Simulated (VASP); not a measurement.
# Lu (Im-3m) in VASP: a series of runs, part 2 of 2

VASP 6.6.1. Earlier steps stand in the parts before.

## (4) Single point, PBE

This run uses another cell than the first one, of 29.66 Å³/atom, 1.063 times its volume.

INCAR

```
SYSTEM = Lu
  ALGO = Normal
  EDIFF = 1E-7
  ENCUT = 520
  GGA = PE
  ISIF = 2
  ISMEAR = -1
  LASPH = .True.
  LCHARG = .False.
  LREAL = .False.
  LWAVE = .False.
  NBANDS = 18
  NELM = 60
  PREC = Accurate
  SIGMA = 0.08
```

KPOINTS

```
k-points
0
Gamma
  15 15 15
  0 0 0
```

POSCAR

```
Lu
1.0
   -1.9499656895      1.9499656895      1.9499656895
    1.9499656895     -1.9499656895      1.9499656895
    1.9499656895      1.9499656895     -1.9499656895
Lu
1
Direct
    0.0000000000      0.0000000000      0.0000000000
```

Potentials or basis: VASP PAW PBE potentials, release 64 (Lu).

Run with:

```
> cat potpaw_PBE.64/Lu/POTCAR > POTCAR
> mpirun -np 1 vasp_std > vasp.out
```

OUTCAR:

```text
SYSTEM = Lu
   EDIFF = 1E-7
   ENCUT = 520
   GGA = PE
   ISIF = 2
   ISMEAR = -1
   LASPH = .True.
   LREAL = .False.
   NELM = 60
   PREC = Accurate

 ion  position               nearest neighbor table
   1  0.000  0.000  0.000-

  LATTYP: Found a body centered cubic cell.
 ALAT       =     3.8999313790

  Lattice vectors:

 A1 = (  -1.9499656895,   1.9499656895,   1.9499656895)
 A2 = (   1.9499656895,  -1.9499656895,   1.9499656895)
 A3 = (   1.9499656895,   1.9499656895,  -1.9499656895)

Analysis of symmetry for initial positions (statically):
=====================================================================
 Subroutine PRICEL returns:
 Original cell was already a primitive cell.

 Routine SETGRP: Setting up the symmetry group for a
 body centered cubic supercell.

 Subroutine GETGRP returns: Found 48 space group operations
 (whereof 48 operations were pure point group operations)
 out of a pool of 48 trial point group operations.

The static configuration has the point symmetry O_h .

Analysis of symmetry for dynamics (positions and initial velocities):
=====================================================================
 Subroutine PRICEL returns:
 Original cell was already a primitive cell.

 Routine SETGRP: Setting up the symmetry group for a
 body centered cubic supercell.

 Subroutine GETGRP returns: Found 48 space group operations
 (whereof 48 operations were pure point group operations)
 out of a pool of 48 trial point group operations.

The dynamic configuration has the point symmetry O_h .

 Subroutine INISYM returns: Found 48 space group operations
 (whereof 48 operations are pure point group operations),
 and found     1 'primitive' translations

----------------------------------------------------------------------------------------
[... 98 lines left out ...]
   ISYM   =      2    0-nonsym 1-usesym 2-fastsym
   POTIM  = 0.5000    time-step for ionic-motion
   TEBEG  =    0.0;   TEEND  =   0.0 temperature during run
   PSTRESS=    0.0 pullay stress
   NELECT =      25.0000    total number of electrons
   NUPDOWN=      -1.0000    fix difference up-down
   EMIN   =  10.00;   EMAX   =-10.00  energy-range for DOS
   EFERMI =   0.00;   METHOD = LEGACY
   ISMEAR =    -1;   SIGMA  =   0.08  broadening in eV -4-tet -1-fermi 0-gaus
   EFERMI_NEDOS =   21; number of points for ismear=-14 and -15
   IALGO  =     38    algorithm
   IMIX   =      4    mixing-type and parameters
     AMIX     =   0.40;   BMIX     =  1.00
     AMIX_MAG =   1.60;   BMIX_MAG =  1.00
  volume/ion in A,a.u.               =      29.66       200.14
  Fermi-wavevector in a.u.,A,eV,Ry     =   1.546469  2.922403 32.539233  2.391566
  Thomas-Fermi vector in A             =   2.651701
   LORBIT       =      0    0 simple, 1 ext, 2 COOP (PROOUT), +10 PAW based schemes
   GGA     = PE    functional components
   LHFCALC =     F    Hartree Fock is set to
   AEXX    =    0.0000 exact exchange contribution
   IVDW    =     0    specifies the selected vdW correction
   LEPSILON=     F    determine dielectric tensor
   LRPA    =     F    only Hartree local field effects (RPA)
 non-spin polarized calculation
  energy-cutoff  :      520.00
  volume of cell :       29.66
 maximum number of plane-waves:       811
 NGX is ok and might be reduce to    28
   NGX = 13   NGY = 13   NGZ = 13

 number of electron      24.9999994 magnetization

 Free energy of the ion-electron system (eV)
  ---------------------------------------------------
  ext. energy  EPLUGINS =         0.00000000
  ---------------------------------------------------
  free energy    TOTEN  =        -4.40412469 eV

  energy without entropy =       -4.35697454  energy(sigma->0) =       -4.38054962

 E-fermi :   2.3010     XC(G=0): -10.5861

 val. band max:        2.2946917868   @ k =   0.2667   0.1333   0.1333
 cond. band min:       2.3147682424   @ k =   0.3333   0.1333   0.1333
 fundamental gap:      0.0200764556
 Fermi energy:         2.3009921704

 k-point     1 :       0.0000    0.0000    0.0000
  band No.  band energies     occupation
      1     -54.1385      2.00000
      2     -24.5668      2.00000
      3     -24.5668      2.00000
      4     -24.5668      2.00000
      5      -3.8086      2.00000
      6      -2.8906      2.00000
[... 481 lines left out ...]
      5      -2.8761      2.00000
      6      -2.8671      2.00000
[... 10 lines left out ...]
     17       9.1217      0.00000
     18      10.0591      0.00000

 [... further k-points ...]
[... 5 lines left out ...]
  --------------------------------------------------------------------------------------
  -------------------------------------------------------------------------------------
  Total        0.0214772      0.0214772      0.0214772     -0.0000000      0.0000000      0.0000000
  in kB        1.1602387      1.1602387      1.1602387     -0.0000000      0.0000000      0.0000000
  external PRESSURE =       1.1602387 kB  Pullay stress =       0.0000000 kB

 VOLUME and BASIS-vectors are now :
 -----------------------------------------------------------------------------
  energy-cutoff  :      520.00
  volume of cell :       29.66
      direct lattice vectors                 reciprocal lattice vectors
    -1.949965689  1.949965689  1.949965689     0.000000000  0.256414768  0.256414768
     1.949965689 -1.949965689  1.949965689     0.256414768  0.000000000  0.256414768
     1.949965689  1.949965689 -1.949965689     0.256414768  0.256414768  0.000000000

 POSITION                                       TOTAL-FORCE (eV/Angst)
 -----------------------------------------------------------------------------------
      0.00000      0.00000      0.00000         0.000000      0.000000     -0.000000
 -----------------------------------------------------------------------------------
    total drift:                                0.000000      0.000000      0.000000

  FREE ENERGIE OF THE ION-ELECTRON SYSTEM (eV)
  ---------------------------------------------------
  free  energy   TOTEN  =        -4.4041246868 eV

  energy  without entropy=       -4.3569745447  energy(sigma->0) =       -4.38054962
```

stdout:

```text
POSCAR found type information on POSCAR Lu
 POSCAR found :  1 types and       1 ions
 scaLAPACK will be used
 LDA part: xc-table for (Slater+PW92), standard interpolation
 POSCAR, INCAR and KPOINTS ok, starting setup
 FFT: planning ... GRIDC
 FFT: planning ... GRID_SOFT
 FFT: planning ... GRID
 WAVECAR not read
 entering main loop
```

Wall time 2 min (1 thread of AMD EPYC 7R13, shared host); peak memory 0.19 GiB.

What came out:

| Item | Value |
| --- | --- |
| Free energy | -4.4041 eV |
| Pressure | 0.1 GPa |

Caveat: spin-orbit coupling is left out, which moves the levels of the heavy elements.

## (5) The runs side by side

| cell | gap on the mesh (eV) | pressure (GPa) |
| --- | --- | --- |
| a = 3.309 Å, angles 109.5°, 1 atom | none | 3.1 |
| a = 3.355 Å, angles 109.5°, 1 atom | none | 1.0 |
| a = 3.377 Å, angles 109.5°, 1 atom | none | 0.1 |

Alike in all rows: task single point; level PBE; potentials or basis VASP PAW PBE potentials, release 64 (Lu); no spin polarisation; k mesh 15 × 15 × 15; cutoff (eV) 520; smearing fermi-dirac 0.08 eV.

Caveats: spin-orbit coupling is left out, which moves the levels of the heavy elements.

Absolute energies hang on the potentials; compare differences alone.
